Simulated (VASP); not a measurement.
# Na (Im-3m) in VASP: single point with PBE

Aim: the single point of Na with PBE.

Everything below comes from runs of VASP 6.6.1. Logs are shortened: lines on timing, memory, paths and dates and some standing lists are left out, and cuts for length are marked.

### 1 The cell of the first run

It takes space group Im-3m (No. 229, cubic). Conventional cell: a = 4.208 Å, b = 4.208 Å, c = 4.208 Å, α = 90.00°, β = 90.00°, γ = 90.00°. Within 4.8 Å of Na (site symmetry m-3m) lie 14 Na at 3.64 to 4.21 Å.

### 2 Single point, PBE, collinear spin

Input file POSCAR:

```
Na
1.0
   -2.1040267987      2.1040267987      2.1040267987
    2.1040267987     -2.1040267987      2.1040267987
    2.1040267987      2.1040267987     -2.1040267987
Na
1
Direct
    0.9460000000      0.5660000000      0.5400000000
```

Input file INCAR.step1:

```
SYSTEM = Na
PREC = Accurate ; ENCUT = 400
EDIFF = 1E-6 ; ISMEAR = 0
SIGMA = 0.1 ; LREAL = .FALSE.
LASPH = .TRUE. ; NELM = 200
ALGO = Normal ; ISIF = 2
LWAVE = .FALSE. ; LCHARG = .TRUE.
ISPIN = 2 ; MAGMOM = 2
GGA = PE ; NBANDS = 14
GGA_COMPAT = .FALSE. ; NEDOS = 2001
LORBIT = 11
```

Input file KPOINTS.step1:

```
Automatic mesh
0
G
  8 8 8
  0 0 0
```

Input file INCAR.step2:

```
SYSTEM = Na
PREC = Accurate ; ENCUT = 400
EDIFF = 1E-6 ; ISMEAR = -5
SIGMA = 0.1 ; LREAL = .FALSE.
LASPH = .TRUE. ; NELM = 200
ALGO = Normal ; ISIF = 2
LWAVE = .FALSE. ; LCHARG = .FALSE.
ISPIN = 2 ; MAGMOM = 2
LORBIT = 11 ; GGA = PE
NEDOS = 1001 ; ICHARG = 11
GGA_COMPAT = .FALSE.
```

Input file KPOINTS.step2:

```
Automatic mesh
0
G
  12 12 12
  0 0 0
```

Potentials or basis: VASP PAW PBE potentials, release 64 (Na_pv).

Launch:

```sh
$ cat potpaw_PBE.64/Na_pv/POTCAR > POTCAR
$ cp INCAR.step1 INCAR
$ cp KPOINTS.step1 KPOINTS
$ mpirun -np 1 vasp_std > vasp.out
$ cp INCAR.step2 INCAR
$ cp KPOINTS.step2 KPOINTS
$ mpirun -np 1 vasp_std > vasp.out
```

OUTCAR:

```text
SYSTEM = Na
   PREC = Accurate
   ENCUT = 400
   EDIFF = 1E-6
   ISMEAR = -5
   LREAL = .FALSE.
   LASPH = .TRUE.
   NELM = 200
   ISIF = 2
   ISPIN = 2
   LORBIT = 11
   GGA = PE
   ICHARG = 11

 ion  position               nearest neighbor table
   1  0.946  0.566  0.540-

  LATTYP: Found a body centered cubic cell.
 ALAT       =     4.2080535974

  Lattice vectors:

 A1 = (  -2.1040267987,   2.1040267987,   2.1040267987)
 A2 = (   2.1040267987,  -2.1040267987,   2.1040267987)
 A3 = (   2.1040267987,   2.1040267987,  -2.1040267987)

Analysis of symmetry for initial positions (statically):
=====================================================================
 Subroutine PRICEL returns:
 Original cell was already a primitive cell.

 Routine SETGRP: Setting up the symmetry group for a
 body centered cubic supercell.

 Subroutine GETGRP returns: Found 48 space group operations
 (whereof  1 operations were pure point group operations)
 out of a pool of 48 trial point group operations.

The static configuration has the point symmetry C_1 .
 The point group associated with its full space group is O_h .

Analysis of symmetry for dynamics (positions and initial velocities):
=====================================================================
 Subroutine PRICEL returns:
 Original cell was already a primitive cell.

 Routine SETGRP: Setting up the symmetry group for a
 body centered cubic supercell.

 Subroutine GETGRP returns: Found 48 space group operations
 (whereof  1 operations were pure point group operations)
 out of a pool of 48 trial point group operations.

The dynamic configuration has the point symmetry C_1 .
 The point group associated with its full space group is O_h .

Analysis of structural, dynamic, and magnetic symmetry:
=====================================================================
 Subroutine PRICEL returns:
 Original cell was already a primitive cell.

 Routine SETGRP: Setting up the symmetry group for a
 body centered cubic supercell.

 Subroutine GETGRP returns: Found 48 space group operations
 (whereof  1 operations were pure point group operations)
 out of a pool of 48 trial point group operations.

The overall configuration has the point symmetry C_1 .
 The point group associated with its full space group is O_h .

 Subroutine INISYM returns: Found 48 space group operations
 (whereof  1 operations are pure point group operations),
 and found     1 'primitive' translations

----------------------------------------------------------------------------------------

                                     Primitive cell

[... 113 lines left out ...]
  Thomas-Fermi vector in A             =   2.064772
   LORBIT       =     11    0 simple, 1 ext, 2 COOP (PROOUT), +10 PAW based schemes
   GGA     = PE    functional components
   LHFCALC =     F    Hartree Fock is set to
   AEXX    =    0.0000 exact exchange contribution
   IVDW    =     0    specifies the selected vdW correction
   LEPSILON=     F    determine dielectric tensor
   LRPA    =     F    only Hartree local field effects (RPA)
 spin polarized calculation
 Fermi weights with tetrahedron method with Bloechl corrections
  energy-cutoff  :      400.00
  volume of cell :       37.26
 maximum number of plane-waves:       691

 number of electron       7.0000001 magnetization       0.0000271

 Free energy of the ion-electron system (eV)
  ---------------------------------------------------
  ext. energy  EPLUGINS =         0.00000000
  ---------------------------------------------------
  free energy    TOTEN  =        -1.31069514 eV

  energy without entropy =       -1.31069514  energy(sigma->0) =       -1.31069514

 E-fermi :   0.3604     XC(G=0):  -6.4906

 val. band max:        0.2413906484   @ k =  -0.3333   0.4167   0.1667
 cond. band min:       0.3529570021   @ k =   0.3333   0.1667  -0.0000
 fundamental gap:      0.1115663536
 Fermi energy:         0.3604027647

 spin component 1

 k-point     1 :       0.0000    0.0000    0.0000
  band No.  band energies     occupation
      1     -24.5880      1.00000
      2     -24.5880      1.00000
      3     -24.5880      1.00000
      4      -2.9548      1.00000
      5      12.0121      0.00000
      6      12.0121      0.00000
      7      12.0121      0.00000
      8      13.0107      0.00000
[... 243 lines left out ...]
 k-point    24 :       0.4167    0.0833    0.0833
  band No.  band energies     occupation
      1     -24.6206      1.00000
      2     -24.6011      1.00000
      3     -24.5900      1.00000
      4       1.2850     -0.04750
      5       1.7568      0.00000
      6       6.5180      0.00000
      7       7.6026      0.00000
      8      11.9836      0.00000

 [... further k-points ...]

 spin component 2

 k-point     1 :       0.0000    0.0000    0.0000
  band No.  band energies     occupation
      1     -24.5880      1.00000
      2     -24.5880      1.00000
      3     -24.5880      1.00000
      4      -2.9547      1.00000
      5      12.0122      0.00000
      6      12.0122      0.00000
      7      12.0122      0.00000
      8      13.0108      0.00000
[... 243 lines left out ...]
 k-point    24 :       0.4167    0.0833    0.0833
  band No.  band energies     occupation
      1     -24.6206      1.00000
      2     -24.6011      1.00000
      3     -24.5900      1.00000
      4       1.2850     -0.04749
      5       1.7569      0.00000
      6       6.5180      0.00000
      7       7.6027      0.00000
      8      11.9837      0.00000

 [... further k-points ...]
[... 5 lines left out ...]
  --------------------------------------------------------------------------------------
  -------------------------------------------------------------------------------------
  Total       -0.0540244     -0.0540244     -0.0540244     -0.0000000      0.0000000     -0.0000000
  in kB       -2.3232007     -2.3232007     -2.3232007     -0.0000000      0.0000000     -0.0000000
  external PRESSURE =      -2.3232007 kB  Pullay stress =       0.0000000 kB

 VOLUME and BASIS-vectors are now :
 -----------------------------------------------------------------------------
  energy-cutoff  :      400.00
  volume of cell :       37.26
      direct lattice vectors                 reciprocal lattice vectors
    -2.104026799  2.104026799  2.104026799     0.000000000  0.237639559  0.237639559
     2.104026799 -2.104026799  2.104026799     0.237639559  0.000000000  0.237639559
     2.104026799  2.104026799 -2.104026799     0.237639559  0.237639559  0.000000000

 POSITION                                       TOTAL-FORCE (eV/Angst)
 -----------------------------------------------------------------------------------
      0.33664      1.93570      2.04511         0.000000     -0.000000     -0.000000
 -----------------------------------------------------------------------------------
    total drift:                               -0.000023      0.000004      0.000080

  FREE ENERGIE OF THE ION-ELECTRON SYSTEM (eV)
  ---------------------------------------------------
  free  energy   TOTEN  =        -1.3106951381 eV

  energy  without entropy=       -1.3106951381  energy(sigma->0) =       -1.31069514

 total charge

# of ion       s       p       d       tot
------------------------------------------
    1        0.098   5.964   0.000   6.062

 magnetization (x)

# of ion       s       p       d       tot
------------------------------------------
    1        0.000  -0.000   0.000   0.000
```

It took 18 s on 1 thread of Intel Xeon (Emerald Rapids), shared host; peak memory 0.14 GiB.

What came out:

```yaml
Net_moment: 0.00 μB per cell
Valence_electrons_inside_the_program's_atomic_spheres: Na 6.06
```
